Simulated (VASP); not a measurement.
# Hf (P6_3/mmc) in VASP: a series of runs

Runs on Hf. Level: PBEsol. Tasks: single point.

All numbers are computed with VASP 6.6.1; they aren't measurements. Logs are shortened: lines on timing, memory, paths and dates and some standing lists are left out, and cuts for length are marked.

## (1) The cell of the first run

It takes space group P6_3/mmc (No. 194, hexagonal). The conventional cell has a = 3.160 Å, b = 3.160 Å, c = 4.996 Å, α = 90.00°, β = 90.00°, γ = 120.00°. Hf (site symmetry -6m2) has 12 Hf at 3.09 to 3.16 Å within 4.1 Å.

## (2) Single point, PBEsol

File INCAR:

```
PREC = Accurate
ENCUT = 500
EDIFF = 1E-6
ISMEAR = 0
SIGMA = 0.1
LREAL = False
LASPH = True
NELM = 120
ALGO = Normal
ISIF = 2
LWAVE = False
LCHARG = False
GGA = PS
NBANDS = 17
GGA_COMPAT = False
```

File KPOINTS:

```
regular mesh
0
Gamma
  15 15 8
```

File POSCAR:

```
Hf
1.0
    3.1602689342      0.0000000000      0.0000000000
   -1.5801344671      2.7368731798      0.0000000000
    0.0000000000      0.0000000000      4.9962244915
Hf
2
Direct
    0.3333333333      0.6666666667      0.2500000000
    0.6666666667      0.3333333333      0.7500000000
```

Potentials or basis: VASP PAW PBE potentials, release 64 (Hf_pv).

On the command line:

```sh
> cat potpaw_PBE.64/Hf_pv/POTCAR > POTCAR
> mpirun -np 1 vasp_std > vasp.out
```

OUTCAR:

```text
PREC = Accurate
   ENCUT = 500
   EDIFF = 1E-6
   ISMEAR = 0
   LREAL = False
   LASPH = True
   NELM = 120
   ISIF = 2
   GGA = PS

 ion  position               nearest neighbor table
   1  0.333  0.667  0.250-   2 3.09   2 3.09   2 3.09   2 3.09   2 3.09   2 3.09
   2  0.667  0.333  0.750-   1 3.09   1 3.09   1 3.09   1 3.09   1 3.09   1 3.09

  LATTYP: Found a hexagonal cell.
 ALAT       =     3.1602689342
 C/A-ratio  =     1.5809491520

  Lattice vectors:

 A1 = (   3.1602689342,   0.0000000000,   0.0000000000)
 A2 = (  -1.5801344671,   2.7368731798,   0.0000000000)
 A3 = (   0.0000000000,   0.0000000000,   4.9962244915)

Analysis of symmetry for initial positions (statically):
=====================================================================
 Subroutine PRICEL returns:
 Original cell was already a primitive cell.

 Routine SETGRP: Setting up the symmetry group for a
 hexagonal supercell.

 Subroutine GETGRP returns: Found 24 space group operations
 (whereof 12 operations were pure point group operations)
 out of a pool of 24 trial point group operations.

The static configuration has the point symmetry D_3d.
 The point group associated with its full space group is D_6h.

Analysis of symmetry for dynamics (positions and initial velocities):
=====================================================================
 Subroutine PRICEL returns:
 Original cell was already a primitive cell.

 Routine SETGRP: Setting up the symmetry group for a
 hexagonal supercell.

 Subroutine GETGRP returns: Found 24 space group operations
 (whereof 12 operations were pure point group operations)
 out of a pool of 24 trial point group operations.

The dynamic configuration has the point symmetry D_3d.
 The point group associated with its full space group is D_6h.

 Subroutine INISYM returns: Found 24 space group operations
 (whereof 12 operations are pure point group operations),
 and found     1 'primitive' translations

----------------------------------------------------------------------------------------

                                     Primitive cell

  volume of cell :      43.2136

  direct lattice vectors                    reciprocal lattice vectors
     3.160268934  0.000000000  0.000000000     0.316428766  0.182690233  0.000000000
    -1.580134467  2.736873180  0.000000000     0.000000000  0.365380467  0.000000000
     0.000000000  0.000000000  4.996224491     0.000000000  0.000000000  0.200151134

  length of vectors
     3.160268934  3.160268934  4.996224491     0.365380467  0.365380467  0.200151134

[... 80 lines left out ...]
   EDIFF  = 0.1E-05   stopping-criterion for ELM
   LREAL  =      F    real-space projection
   EDIFFG = 0.1E-04   stopping-criterion for IOM
   NSW    =      0    number of steps for IOM
   IBRION =     -1    ionic relax: 0-MD 1-quasi-New 2-CG
   NFREE  =      0    steps in history (QN), initial steepest desc. (CG)
   ISIF   =      2    stress and relaxation
   ISYM   =      2    0-nonsym 1-usesym 2-fastsym
   POTIM  = 0.5000    time-step for ionic-motion
   TEBEG  =    0.0;   TEEND  =   0.0 temperature during run
   PSTRESS=    0.0 pullay stress
   NELECT =      20.0000    total number of electrons
   NUPDOWN=      -1.0000    fix difference up-down
   EMIN   =  10.00;   EMAX   =-10.00  energy-range for DOS
   EFERMI =   0.00;   METHOD = LEGACY
   ISMEAR =     0;   SIGMA  =   0.10  broadening in eV -4-tet -1-fermi 0-gaus
   EFERMI_NEDOS =   21; number of points for ismear=-14 and -15
   IALGO  =     38    algorithm
   IMIX   =      4    mixing-type and parameters
     AMIX     =   0.40;   BMIX     =  1.00
     AMIX_MAG =   1.60;   BMIX_MAG =  1.00
  volume/ion in A,a.u.               =      21.61       145.81
  Fermi-wavevector in a.u.,A,eV,Ry     =   1.266323  2.393004 21.817960  1.603575
  Thomas-Fermi vector in A             =   2.399530
   LORBIT       =      0    0 simple, 1 ext, 2 COOP (PROOUT), +10 PAW based schemes
   GGA     = PS    functional components
   LHFCALC =     F    Hartree Fock is set to
   AEXX    =    0.0000 exact exchange contribution
   IVDW    =     0    specifies the selected vdW correction
   LEPSILON=     F    determine dielectric tensor
   LRPA    =     F    only Hartree local field effects (RPA)
 non-spin polarized calculation
 Gauss-broadening in eV      SIGMA  =   0.10
  energy-cutoff  :      500.00
  volume of cell :       43.21
 maximum number of plane-waves:      1118
 NGX is ok and might be reduce to    24

 number of electron      19.9999997 magnetization

 Free energy of the ion-electron system (eV)
  ---------------------------------------------------
  ext. energy  EPLUGINS =         0.00000000
  ---------------------------------------------------
  free energy    TOTEN  =       -21.00999857 eV

  energy without entropy =      -21.00255588  energy(sigma->0) =      -21.00627723

 E-fermi :   5.0071     XC(G=0): -11.5513

 val. band max:        4.9870488881   @ k =   0.0667   0.0667   0.1250
 cond. band min:       5.0200862306   @ k =   0.0667   0.0000   0.5000
 fundamental gap:      0.0330373425
 Fermi energy:         5.0070608899

 k-point     1 :       0.0000    0.0000    0.0000
  band No.  band energies     occupation
      1     -26.0114      2.00000
      2     -25.1691      2.00000
      3     -25.1691      2.00000
      4     -25.0291      2.00000
      5     -25.0248      2.00000
      6     -25.0248      2.00000
[... 457 lines left out ...]
      4     -25.4813      2.00000
      5     -25.3326      2.00000
      6     -25.2708      2.00000
[... 9 lines left out ...]
     16      11.1666      0.00000
     17      11.6652      0.00000

 [... further k-points ...]

------------------------ aborting loop because EDIFF is reached ----------------------------------------

  FORCE on cell =-STRESS in cart. coord.  units (eV):
  Direction    XX          YY          ZZ          XY          YZ          ZX
  --------------------------------------------------------------------------------------
  -------------------------------------------------------------------------------------
  Total       -0.0906604     -0.0906604     -0.1254657     -0.0000000      0.0000000      0.0000000
  in kB       -3.3613007     -3.3613007     -4.6517339     -0.0000000      0.0000000      0.0000000
  external PRESSURE =      -3.7914451 kB  Pullay stress =       0.0000000 kB

 VOLUME and BASIS-vectors are now :
 -----------------------------------------------------------------------------
  energy-cutoff  :      500.00
  volume of cell :       43.21
      direct lattice vectors                 reciprocal lattice vectors
     3.160268934  0.000000000  0.000000000     0.316428766  0.182690233  0.000000000
    -1.580134467  2.736873180  0.000000000     0.000000000  0.365380467  0.000000000
     0.000000000  0.000000000  4.996224491     0.000000000  0.000000000  0.200151134

 POSITION                                       TOTAL-FORCE (eV/Angst)
 -----------------------------------------------------------------------------------
     -0.00000      1.82458      1.24906        -0.000000      0.000000      0.000000
      1.58013      0.91229      3.74717         0.000000     -0.000000      0.000000
 -----------------------------------------------------------------------------------
    total drift:                               -0.000000      0.000000     -0.000000

  FREE ENERGIE OF THE ION-ELECTRON SYSTEM (eV)
  ---------------------------------------------------
  free  energy   TOTEN  =       -21.0099985732 eV

  energy  without entropy=      -21.0025558830  energy(sigma->0) =      -21.00627723
```

stdout:

```text
POSCAR found type information on POSCAR Hf
 POSCAR found :  1 types and       2 ions
 scaLAPACK will be used
 -----------------------------------------------------------------------------
|                                                                             |
|                                                                             |
|     You enforced a specific xc type in the INCAR file but a different       |
|     I HOPE YOU KNOW WHAT YOU ARE DOING!                                     |
|                                                                             |
 -----------------------------------------------------------------------------

 LDA part: xc-table for (Slater+PW92), standard interpolation
 POSCAR, INCAR and KPOINTS ok, starting setup
 FFT: planning ... GRIDC
 FFT: planning ... GRID_SOFT
 FFT: planning ... GRID
 WAVECAR not read
 entering main loop
```

Wall time 67 s (1 thread of Intel Xeon 8481C, shared host); peak memory 0.21 GiB.

Results:

- Free energy: -21.0100 eV
- Pressure: -0.4 GPa
- Band gap on the k mesh: zero (bands 10 and 11 overlap by 1.61 eV)

Levels at points of the mesh, in eV from the Fermi level:
```tsv
k point	band 8	band 9	band 10	band 11	band 12	band 13
(0.00, 0.00, 0.00)	-3.83	0.80	1.17	1.17	1.47	2.03
(0.00, 0.00, 0.50)	-5.46	0.13	0.13	1.05	1.05	1.05
```

Caveat: the PAW data sets were made with another functional, which shifts forces and pressure a little; spin-orbit coupling is left out, which moves the levels of the heavy elements.

## (3) Single point, PBEsol

This run uses another cell than the first one, of 22.38 Å³/atom.

File INCAR:

```
  PREC = Accurate
  ENCUT = 500
  EDIFF = 1E-6
  ISMEAR = 0
  SIGMA = 0.1
  LREAL = F
  LASPH = T
  NELM = 120
  ALGO = Normal
  ISIF = 2
  LWAVE = F
  LCHARG = F
  GGA = PS
  NBANDS = 17
  GGA_COMPAT = F
```

File KPOINTS:

```
regular mesh
0
Gamma
  6 6 4
```

File POSCAR:

```
Hf
1.0
    3.1966985242      0.0000000000      0.0000000000
   -1.5983492621      2.7684221302      0.0000000000
    0.0000000000      0.0000000000      5.0578000000
Hf
2
Direct
    0.3333333333      0.6666666667      0.2500000000
    0.6666666667      0.3333333333      0.7500000000
```

Potentials or basis: VASP PAW PBE potentials, release 64 (Hf_pv).

On the command line:

```sh
> cat potpaw_PBE.64/Hf_pv/POTCAR > POTCAR
> mpirun -np 1 vasp_std > vasp.out
```

OUTCAR:

```text
PREC = Accurate
   ENCUT = 500
   EDIFF = 1E-6
   ISMEAR = 0
   LREAL = F
   LASPH = T
   NELM = 120
   ISIF = 2
   GGA = PS

 ion  position               nearest neighbor table
   1  0.333  0.667  0.250-   2 3.13   2 3.13   2 3.13   2 3.13   2 3.13   2 3.13
   2  0.667  0.333  0.750-   1 3.13   1 3.13   1 3.13   1 3.13   1 3.13   1 3.13

  LATTYP: Found a hexagonal cell.
 ALAT       =     3.1966985242
 C/A-ratio  =     1.5821948681

  Lattice vectors:
[... 603 lines left out ...]
     17      13.3324      0.00000

------------------------ aborting loop because EDIFF is reached ----------------------------------------

  FORCE on cell =-STRESS in cart. coord.  units (eV):
  Direction    XX          YY          ZZ          XY          YZ          ZX
  --------------------------------------------------------------------------------------
  -------------------------------------------------------------------------------------
  Total       -1.1602104     -1.1602104     -0.9862804      0.0000000      0.0000000     -0.0000000
  in kB      -41.5290218    -41.5290218    -35.3033016      0.0000000      0.0000000     -0.0000000
  external PRESSURE =     -39.4537817 kB  Pullay stress =       0.0000000 kB

 VOLUME and BASIS-vectors are now :
 -----------------------------------------------------------------------------
  energy-cutoff  :      500.00
  volume of cell :       44.76
      direct lattice vectors                 reciprocal lattice vectors
     3.196698524  0.000000000  0.000000000     0.312822743  0.180608295  0.000000000
    -1.598349262  2.768422130  0.000000000     0.000000000  0.361216589  0.000000000
     0.000000000  0.000000000  5.057800000     0.000000000  0.000000000  0.197714421

 POSITION                                       TOTAL-FORCE (eV/Angst)
 -----------------------------------------------------------------------------------
     -0.00000      1.84561      1.26445        -0.000000      0.000000      0.000000
      1.59835      0.92281      3.79335         0.000000     -0.000000      0.000000
 -----------------------------------------------------------------------------------
    total drift:                               -0.000000      0.000000     -0.000000

  FREE ENERGIE OF THE ION-ELECTRON SYSTEM (eV)
  ---------------------------------------------------
  free  energy   TOTEN  =       -20.9614680672 eV

  energy  without entropy=      -20.9434952735  energy(sigma->0) =      -20.95248167
```

OSZICAR:

```text
N       E                     dE             d eps       ncg     rms          rms(c)
DAV:   1     0.488734661063E+02    0.48873E+02   -0.11184E+04   714   0.109E+03
DAV:   2    -0.198330263844E+02   -0.68706E+02   -0.67142E+02   964   0.243E+02
DAV:   3    -0.217483317125E+02   -0.19153E+01   -0.18995E+01   846   0.275E+01
DAV:   4    -0.217633551929E+02   -0.15023E-01   -0.15015E-01   932   0.299E+00
DAV:   5    -0.217635057981E+02   -0.15061E-03   -0.15060E-03   885   0.261E-01    0.662E+01
DAV:   6    -0.211753520671E+02    0.58815E+00   -0.53645E-01   845   0.457E+00    0.390E+01
DAV:   7    -0.209726291104E+02    0.20272E+00   -0.87362E-01   847   0.558E+00    0.176E+00
DAV:   8    -0.209613852064E+02    0.11244E-01   -0.54932E-02   804   0.152E+00    0.684E-01
DAV:   9    -0.209614778474E+02   -0.92641E-04   -0.12966E-03   922   0.255E-01    0.212E-01
DAV:  10    -0.209614674133E+02    0.10434E-04   -0.51596E-05   884   0.494E-02    0.224E-01
DAV:  11    -0.209614680672E+02   -0.65393E-06   -0.58018E-06   888   0.162E-02
   1 F= -.20961468E+02 E0= -.20952482E+02  d E =-.179728E-01
```

Wall time 10 s (1 thread of Intel Xeon (Emerald Rapids), shared host); peak memory 0.16 GiB.

What came out:

* Free energy: -20.9615 eV
* Pressure: -3.9 GPa
* Band gap on the k mesh: zero (bands 10 and 11 overlap by 1.35 eV)

Levels at points of the mesh, in eV from the Fermi level:
| k point | band 6 | band 7 | band 8 | band 9 | band 10 | band 11 | band 12 | band 13 | band 14 | band 15 |
| --- | --- | --- | --- | --- | --- | --- | --- | --- | --- | --- |
| (0.00, 0.00, 0.00) | -30.21 | -7.44 | -3.77 | 0.62 | 1.11 | 1.11 | 1.39 | 1.93 | 1.93 | 2.56 |
| (0.50, 0.00, 0.00) | -30.30 | -3.41 | -2.81 | -2.28 | -0.84 | 0.72 | 0.81 | 1.61 | 5.82 | 6.34 |
| (0.00, 0.00, 0.50) | -30.28 | -5.46 | -5.46 | 0.09 | 0.09 | 1.00 | 1.00 | 1.00 | 1.00 | 4.73 |
| (0.50, 0.00, 0.50) | -30.41 | -3.47 | -3.47 | -1.04 | -1.04 | 1.14 | 1.14 | 2.58 | 2.58 | 6.04 |

Caveat: the k points lie up to 0.38 Å⁻¹ apart, too coarse for converged energies and pressures of a metal; the PAW data sets were made with another functional, which shifts forces and pressure a little; spin-orbit coupling is left out, which moves the levels of the heavy elements.

The gap in the log of VASP goes by the Fermi energy; the results here count the filled bands.